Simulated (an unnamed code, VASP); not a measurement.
## SiNi in VASP and in the unnamed code

```
Ni Si
1.0
     5.17310    0.00000    0.00000
     0.00000    3.33810    0.00000
     0.00000    0.00000    5.60490
Ni Si
4 4
Direct
  0.99221 0.75000 0.81248
  0.50779 0.25000 0.31248
  0.49221 0.75000 0.68752
  0.00779 0.25000 0.18752
  0.67872 0.25000 0.91750
  0.82128 0.75000 0.41750
  0.17872 0.25000 0.58250
  0.32128 0.75000 0.08250
```

Alike in both runs: task single point; functional PBEsol; k mesh 5 × 7 × 4; occupations fermi-dirac, width 0.05 eV; collinear spin; fixed moment 2 μB.

```csv
,VASP,unnamed code
version,VASP 6.6.1,unnamed code
potentials or method,"VASP PAW PBE potentials, release 64 (Ni, Si)",unnamed-code PAW
plane-wave cutoff (eV),520,420
valence electrons in the cell,56,88
```

The unnamed code gave:

| Item | Value |
| --- | --- |
| pressure (GPa) | -2.4 |
| traceless stress, the component that is largest in VASP (GPa) | 1.60 |
| rms of the force components (eV/Å) | 0.071 |
| net moment per atom (μB) | 0.25 |
| size of the moment on the site where the two differ most (μB) | 0.34 |

Problem. Which values does VASP return?

Solution. Pressure (GPa): -2.2; traceless stress, the component that is largest in VASP (GPa): 1.61; rms of the force components (eV/Å): 0.069; net moment per atom (μB): 0.25; size of the moment on the site where the two differ most (μB): 0.35.

VASP's potentials were made for PBE, not for PBEsol. Site moments also hang on the region over which each program counts them. Atom by atom the forces differ by 0.006 eV/Å (rms over components). VASP's potentials hold 56 valence electrons a cell and the unnamed code's 88, so a difference there can come from the potentials and not from the codes.

Time and hardware:

- unnamed code: 7.7 s of wall time on 4 threads of an Arm Neoverse V2, started by `dft run input.yaml --threads 4 --pin off --max-ram 11264MiB --backend cpu --events-out ev --progress --plain --runs-dir out`.

Each time is that of a single run on a host shared with other jobs, which can slow it. A time includes anything else that the run computed. The unnamed code was a development build.
